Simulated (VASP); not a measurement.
# Hf3Cd (Pm-3n) in VASP: a series of runs

Runs on Hf3Cd. Level: PBE. Tasks: single point.

Everything below comes from runs of VASP 6.6.1. Logs are shortened: lines on timing, memory, paths and dates and some standing lists are left out, and cuts for length are marked.

### Step 1. The cell of the first run

It takes space group Pm-3n (No. 223, cubic). Conventional cell: a = 5.552 Å, b = 5.552 Å, c = 5.552 Å, α = 90.00°, β = 90.00°, γ = 90.00°. Within 3.7 Å of Hf (site symmetry -4m2) lie 10 Hf at 2.78 to 3.40 Å and 4 Cd at 3.10 Å. Within 4.1 Å of Cd (site symmetry m-3) lie 12 Hf at 3.10 Å.

### Step 2. Single point, PBE

INCAR

```
SYSTEM = Hf3Cd
PREC = Accurate ; ENCUT = 500
EDIFF = 1E-6 ; ISMEAR = 0
SIGMA = 0.1 ; LREAL = .False.
LASPH = .True. ; NELM = 120
ALGO = Normal ; ISIF = 2
LWAVE = .False. ; LCHARG = .True.
GGA = PE ; LELF = .True.
LVHAR = .True. ; NBANDS = 52
GGA_COMPAT = .False.
```

KPOINTS

```
regular mesh
0
Gamma
  4 4 4
  0 0 0
```

POSCAR

```
Hf3Cd
1.0
    5.5516785021      0.0000000000      0.0000000000
    0.0000000000      5.5516785021      0.0000000000
    0.0000000000      0.0000000000      5.5516785021
Hf Cd
6 2
Direct
    0.0000000000      0.5000000000      0.2500000000
    0.0000000000      0.5000000000      0.7500000000
    0.2500000000      0.0000000000      0.5000000000
    0.7500000000      0.0000000000      0.5000000000
    0.5000000000      0.7500000000      0.0000000000
    0.5000000000      0.2500000000      0.0000000000
    0.0000000000      0.0000000000      0.0000000000
    0.5000000000      0.5000000000      0.5000000000
```

Potentials or basis: VASP PAW PBE potentials, release 64 (Hf_pv, Cd).

Launch:

```
> cat potpaw_PBE.64/Hf_pv/POTCAR potpaw_PBE.64/Cd/POTCAR > POTCAR
> mpirun -np 1 vasp_std > vasp.out
```

OUTCAR:

```text
SYSTEM = Hf3Cd
   PREC = Accurate
   ENCUT = 500
   EDIFF = 1E-6
   ISMEAR = 0
   LREAL = .False.
   LASPH = .True.
   NELM = 120
   ISIF = 2
   GGA = PE

 ion  position               nearest neighbor table
   1  0.000  0.500  0.250-   2 2.78   2 2.78   8 3.10   7 3.10   7 3.10   8 3.10   4 3.40   5 3.40
                             3 3.40   4 3.40   6 3.40   5 3.40   6 3.40   3 3.40
   2  0.000  0.500  0.750-   1 2.78   1 2.78   8 3.10   7 3.10   7 3.10   8 3.10   4 3.40   5 3.40
                             3 3.40   4 3.40   6 3.40   5 3.40   6 3.40   3 3.40
   3  0.250  0.000  0.500-   4 2.78   4 2.78   8 3.10   7 3.10   8 3.10   7 3.10   1 3.40   5 3.40
                             6 3.40   5 3.40   1 3.40   2 3.40   6 3.40   2 3.40
   4  0.750  0.000  0.500-   3 2.78   3 2.78   8 3.10   7 3.10   8 3.10   7 3.10   1 3.40   5 3.40
                             6 3.40   5 3.40   1 3.40   2 3.40   6 3.40   2 3.40
   5  0.500  0.750  0.000-   6 2.78   6 2.78   8 3.10   8 3.10   7 3.10   7 3.10   3 3.40   3 3.40
                             4 3.40   4 3.40   1 3.40   1 3.40   2 3.40   2 3.40
   6  0.500  0.250  0.000-   5 2.78   5 2.78   8 3.10   8 3.10   7 3.10   7 3.10   3 3.40   3 3.40
                             4 3.40   4 3.40   1 3.40   1 3.40   2 3.40   2 3.40
   7  0.000  0.000  0.000-   1 3.10   2 3.10   3 3.10   4 3.10   5 3.10   6 3.10   3 3.10   4 3.10
                             1 3.10   2 3.10   5 3.10   6 3.10
   8  0.500  0.500  0.500-   1 3.10   2 3.10   3 3.10   4 3.10   5 3.10   6 3.10   5 3.10   6 3.10
                             3 3.10   4 3.10   1 3.10   2 3.10

  LATTYP: Found a simple cubic cell.
 ALAT       =     5.5516785021

  Lattice vectors:

 A1 = (   5.5516785021,   0.0000000000,   0.0000000000)
 A2 = (   0.0000000000,   5.5516785021,   0.0000000000)
 A3 = (   0.0000000000,   0.0000000000,   5.5516785021)

Analysis of symmetry for initial positions (statically):
=====================================================================
 Subroutine PRICEL returns:
 Original cell was already a primitive cell.

 Routine SETGRP: Setting up the symmetry group for a
 simple cubic supercell.

 Subroutine GETGRP returns: Found 48 space group operations
 (whereof 24 operations were pure point group operations)
 out of a pool of 48 trial point group operations.

The static configuration has the point symmetry T_h .
 The point group associated with its full space group is O_h .

Analysis of symmetry for dynamics (positions and initial velocities):
=====================================================================
 Subroutine PRICEL returns:
 Original cell was already a primitive cell.

 Routine SETGRP: Setting up the symmetry group for a
 simple cubic supercell.

 Subroutine GETGRP returns: Found 48 space group operations
 (whereof 24 operations were pure point group operations)
 out of a pool of 48 trial point group operations.

The dynamic configuration has the point symmetry T_h .
 The point group associated with its full space group is O_h .

 Subroutine INISYM returns: Found 48 space group operations
 (whereof 24 operations are pure point group operations),
 and found     1 'primitive' translations

----------------------------------------------------------------------------------------

                                     Primitive cell

  volume of cell :     171.1090

  direct lattice vectors                    reciprocal lattice vectors
     5.551678502  0.000000000  0.000000000     0.180125704  0.000000000  0.000000000
     0.000000000  5.551678502  0.000000000     0.000000000  0.180125704  0.000000000
     0.000000000  0.000000000  5.551678502     0.000000000  0.000000000  0.180125704

  length of vectors
     5.551678502  5.551678502  5.551678502     0.180125704  0.180125704  0.180125704

  position of ions in fractional coordinates (direct lattice)
     0.000000000  0.500000000  0.250000000
     0.000000000  0.500000000  0.750000000
     0.250000000  0.000000000  0.500000000
     0.750000000  0.000000000  0.500000000
     0.500000000  0.750000000  0.000000000
     0.500000000  0.250000000  0.000000000
     0.000000000  0.000000000  0.000000000
     0.500000000  0.500000000  0.500000000

  ion indices of the primitive-cell ions
   primitive index   ion index
                 1           1
                 2           2
                 3           3
                 4           4
                 5           5
                 6           6
                 7           7
                 8           8

----------------------------------------------------------------------------------------

 KPOINTS: regular mesh

Automatic generation of k-mesh.
 Grid dimensions read from file:
 generate k-points for:    4    4    4

 Generating k-lattice:

  Cartesian coordinates                     Fractional coordinates (reciprocal lattice)
     0.045031426  0.000000000  0.000000000     0.250000000  0.000000000  0.000000000
     0.000000000  0.045031426  0.000000000     0.000000000  0.250000000  0.000000000
     0.000000000  0.000000000  0.045031426     0.000000000  0.000000000  0.250000000

  Length of vectors
     0.045031426  0.045031426  0.045031426

  Shift w.r.t. Gamma in fractional coordinates (k-lattice)
     0.000000000  0.000000000  0.000000000

 Subroutine IBZKPT returns following result:
 ===========================================

 Found     10 irreducible k-points:

 Following reciprocal coordinates:
            Coordinates               Weight
  0.000000  0.000000  0.000000      1.000000
  0.250000  0.000000  0.000000      6.000000
  0.500000  0.000000  0.000000      3.000000
  0.250000  0.250000  0.000000     12.000000
  0.500000  0.250000  0.000000     12.000000
  0.500000  0.500000  0.000000      3.000000
  0.250000  0.250000  0.250000      8.000000
  0.500000  0.250000  0.250000     12.000000
  0.500000  0.500000  0.250000      6.000000
  0.500000  0.500000  0.500000      1.000000
   k-points           NKPTS =     10   k-points in BZ     NKDIM =     10   number of bands    NBANDS=     52
   number of dos      NEDOS =    301   number of ions     NIONS =      8
   total plane-waves  NPLWV =  64000
   dimension x,y,z NGX =    40 NGY =   40 NGZ =   40
   dimension x,y,z NGXF=    80 NGYF=   80 NGZF=   80
   ions per type =               6   2
   NGX,Y,Z   is equivalent  to a cutoff of  11.98, 11.98, 11.98 a.u.
   NGXF,Y,Z  is equivalent  to a cutoff of  23.96, 23.96, 23.96 a.u.
 SYSTEM =  Hf3Cd
   PREC   = accura    normal or accurate (medium, high low for compatibility)
   ISTART =      0    job   : 0-new  1-cont  2-samecut
   ICHARG =      2    charge: 1-file 2-atom 10-const
   ISPIN  =      1    spin polarized calculation?
   LNONCOLLINEAR =      F non collinear calculations
   LSORBIT =      F    spin-orbit coupling
   LASPH  =      T    aspherical Exc in radial PAW
   ENCUT  =  500.0 eV  36.75 Ry    6.06 a.u.  10.12 10.12 10.12*2*pi/ulx,y,z
   NELM   =    120;   NELMIN=  2; NELMDL= -5     # of ELM steps
   EDIFF  = 0.1E-05   stopping-criterion for ELM
   LREAL  =      F    real-space projection
   EDIFFG = 0.1E-04   stopping-criterion for IOM
   NSW    =      0    number of steps for IOM
   IBRION =     -1    ionic relax: 0-MD 1-quasi-New 2-CG
   NFREE  =      0    steps in history (QN), initial steepest desc. (CG)
   ISIF   =      2    stress and relaxation
   ISYM   =      2    0-nonsym 1-usesym 2-fastsym
   POTIM  = 0.5000    time-step for ionic-motion
   TEBEG  =    0.0;   TEEND  =   0.0 temperature during run
   PSTRESS=    0.0 pullay stress
   NELECT =      84.0000    total number of electrons
   NUPDOWN=      -1.0000    fix difference up-down
   EMIN   =  10.00;   EMAX   =-10.00  energy-range for DOS
   EFERMI =   0.00;   METHOD = LEGACY
   ISMEAR =     0;   SIGMA  =   0.10  broadening in eV -4-tet -1-fermi 0-gaus
   EFERMI_NEDOS =   21; number of points for ismear=-14 and -15
   IALGO  =     38    algorithm
   IMIX   =      4    mixing-type and parameters
     AMIX     =   0.40;   BMIX     =  1.00
     AMIX_MAG =   1.60;   BMIX_MAG =  1.00
  volume/ion in A,a.u.               =      21.39       144.34
  Fermi-wavevector in a.u.,A,eV,Ry     =   1.291448  2.440483 22.692316  1.667838
  Thomas-Fermi vector in A             =   2.423217
   LORBIT       =      0    0 simple, 1 ext, 2 COOP (PROOUT), +10 PAW based schemes
   GGA     = PE    functional components
   LHFCALC =     F    Hartree Fock is set to
   AEXX    =    0.0000 exact exchange contribution
   IVDW    =     0    specifies the selected vdW correction
   LEPSILON=     F    determine dielectric tensor
   LRPA    =     F    only Hartree local field effects (RPA)
 non-spin polarized calculation
 Gauss-broadening in eV      SIGMA  =   0.10
  energy-cutoff  :      500.00
  volume of cell :      171.11
 maximum number of plane-waves:      4385
   NGX = 21   NGY = 21   NGZ = 21

 number of electron      83.9999973 magnetization

 Free energy of the ion-electron system (eV)
  ---------------------------------------------------
  ext. energy  EPLUGINS =         0.00000000
  ---------------------------------------------------
  free energy    TOTEN  =       -60.78300227 eV

  energy without entropy =      -60.73274252  energy(sigma->0) =      -60.75787240

 E-fermi :   4.2443     XC(G=0): -11.4069

 val. band max:        4.2288485901   @ k =   0.2500   0.2500   0.0000
 cond. band min:       4.2525906169   @ k =   0.5000   0.5000   0.2500
 fundamental gap:      0.0237420268
 Fermi energy:         4.2442609979

 k-point     1 :       0.0000    0.0000    0.0000
  band No.  band energies     occupation
      1     -26.6393      2.00000
      2     -26.6393      2.00000
      3     -26.5293      2.00000
      4     -26.2142      2.00000
      5     -26.2142      2.00000
      6     -26.2142      2.00000
[... 44 lines left out ...]
     51       8.2472      0.00000
     52       8.5963      0.00000
[... 493 lines left out ...]
     51       5.9190      0.00000
     52       5.9190      0.00000

------------------------ aborting loop because EDIFF is reached ----------------------------------------

  FORCE on cell =-STRESS in cart. coord.  units (eV):
  Direction    XX          YY          ZZ          XY          YZ          ZX
  --------------------------------------------------------------------------------------
  -------------------------------------------------------------------------------------
  Total        0.9381440      0.9381440      0.9381440      0.0000000      0.0000000      0.0000000
  in kB        8.7842999      8.7842999      8.7842999      0.0000000      0.0000000      0.0000000
  external PRESSURE =       8.7842999 kB  Pullay stress =       0.0000000 kB

 VOLUME and BASIS-vectors are now :
 -----------------------------------------------------------------------------
  energy-cutoff  :      500.00
  volume of cell :      171.11
      direct lattice vectors                 reciprocal lattice vectors
     5.551678502  0.000000000  0.000000000     0.180125704  0.000000000  0.000000000
     0.000000000  5.551678502  0.000000000     0.000000000  0.180125704  0.000000000
     0.000000000  0.000000000  5.551678502     0.000000000  0.000000000  0.180125704

 POSITION                                       TOTAL-FORCE (eV/Angst)
 -----------------------------------------------------------------------------------
      0.00000      2.77584      1.38792        -0.000000     -0.000000      0.000000
      0.00000      2.77584      4.16376        -0.000000     -0.000000     -0.000000
      1.38792      0.00000      2.77584         0.000000      0.000000     -0.000000
      4.16376      0.00000      2.77584        -0.000000     -0.000000      0.000000
      2.77584      4.16376      0.00000        -0.000000     -0.000000     -0.000000
      2.77584      1.38792      0.00000         0.000000      0.000000     -0.000000
      0.00000      0.00000      0.00000         0.000000      0.000000      0.000000
      2.77584      2.77584      2.77584         0.000000      0.000000      0.000000
 -----------------------------------------------------------------------------------
    total drift:                               -0.000000     -0.000000     -0.000000

  FREE ENERGIE OF THE ION-ELECTRON SYSTEM (eV)
  ---------------------------------------------------
  free  energy   TOTEN  =       -60.7830022680 eV

  energy  without entropy=      -60.7327425231  energy(sigma->0) =      -60.75787240
```

Wall time 75 s (1 thread of Intel Xeon (Emerald Rapids), shared host); peak memory 0.26 GiB.

Results:

```
Free energy            : -60.7830 eV
Pressure               : 0.9 GPa
Band gap on the k mesh : zero (bands 42 and 43 overlap by 0.25 eV)
```

Caveat: spin-orbit coupling is left out, which moves the levels of the heavy elements.

### Step 3. Single point, PBE

This run uses another cell than the first one, of 21.61 Å³/atom.

INCAR

```
PREC = Accurate
ENCUT = 500
EDIFF = 1E-6
ISMEAR = 0
SIGMA = 0.1
LREAL = False
LASPH = True
NELM = 120
ALGO = Normal
ISIF = 2
LWAVE = False
LCHARG = False
GGA = PE
NBANDS = 52
GGA_COMPAT = False
```

KPOINTS

```
regular mesh
0
Gamma
  8 8 8
```

Edit POSCAR of step 2 so:

```diff
@@ -2,5 +2,5 @@
 1.0
-    5.5516785021      0.0000000000      0.0000000000
-    0.0000000000      5.5516785021      0.0000000000
-    0.0000000000      0.0000000000      5.5516785021
+    5.5710531643      0.0000000000      0.0000000000
+    0.0000000000      5.5710531643      0.0000000000
+    0.0000000000      0.0000000000      5.5710531643
 Hf Cd
```

Potentials or basis: VASP PAW PBE potentials, release 64 (Hf_pv, Cd).

Launch:

```
> cat potpaw_PBE.64/Hf_pv/POTCAR potpaw_PBE.64/Cd/POTCAR > POTCAR
> mpirun -np 1 vasp_std > vasp.out
```

OUTCAR:

```text
PREC = Accurate
   ENCUT = 500
   EDIFF = 1E-6
   ISMEAR = 0
   LREAL = False
   LASPH = True
   NELM = 120
   ISIF = 2
   GGA = PE

 ion  position               nearest neighbor table
   1  0.000  0.500  0.250-   2 2.79   2 2.79   8 3.11   7 3.11   7 3.11   8 3.11   4 3.41   5 3.41
                             3 3.41   4 3.41   6 3.41   5 3.41   6 3.41   3 3.41
   2  0.000  0.500  0.750-   1 2.79   1 2.79   8 3.11   7 3.11   7 3.11   8 3.11   4 3.41   5 3.41
[... 1547 lines left out ...]
  Total       -0.3039721     -0.3039721     -0.3039721      0.0000000      0.0000000      0.0000000
  in kB       -2.8166472     -2.8166472     -2.8166472      0.0000000      0.0000000      0.0000000
  external PRESSURE =      -2.8166472 kB  Pullay stress =       0.0000000 kB

 VOLUME and BASIS-vectors are now :
 -----------------------------------------------------------------------------
  energy-cutoff  :      500.00
  volume of cell :      172.91
      direct lattice vectors                 reciprocal lattice vectors
     5.571053164  0.000000000  0.000000000     0.179499274  0.000000000  0.000000000
     0.000000000  5.571053164  0.000000000     0.000000000  0.179499274  0.000000000
     0.000000000  0.000000000  5.571053164     0.000000000  0.000000000  0.179499274

 POSITION                                       TOTAL-FORCE (eV/Angst)
 -----------------------------------------------------------------------------------
      0.00000      2.78553      1.39276         0.000000      0.000000      0.000000
      0.00000      2.78553      4.17829         0.000000      0.000000     -0.000000
      1.39276      0.00000      2.78553        -0.000000      0.000000      0.000000
      4.17829      0.00000      2.78553         0.000000     -0.000000     -0.000000
      2.78553      4.17829      0.00000         0.000000      0.000000      0.000000
      2.78553      1.39276      0.00000        -0.000000      0.000000     -0.000000
      0.00000      0.00000      0.00000         0.000000      0.000000     -0.000000
      2.78553      2.78553      2.78553         0.000000      0.000000     -0.000000
 -----------------------------------------------------------------------------------
    total drift:                                0.000000     -0.000000     -0.000000

  FREE ENERGIE OF THE ION-ELECTRON SYSTEM (eV)
  ---------------------------------------------------
  free  energy   TOTEN  =       -60.7877878951 eV

  energy  without entropy=      -60.7491591899  energy(sigma->0) =      -60.76847354
```

Wall time 6 min (1 thread of Intel Xeon (Emerald Rapids), shared host); peak memory 0.4 GiB.

What came out:

| Item | Value |
| --- | --- |
| Free energy | -60.7878 eV |
| Pressure | -0.3 GPa |
| Band gap on the k mesh | zero (bands 42 and 43 overlap by 0.41 eV) |

Caveat: spin-orbit coupling is left out, which moves the levels of the heavy elements.

The gap in the log of VASP goes by the Fermi energy; the results here count the filled bands.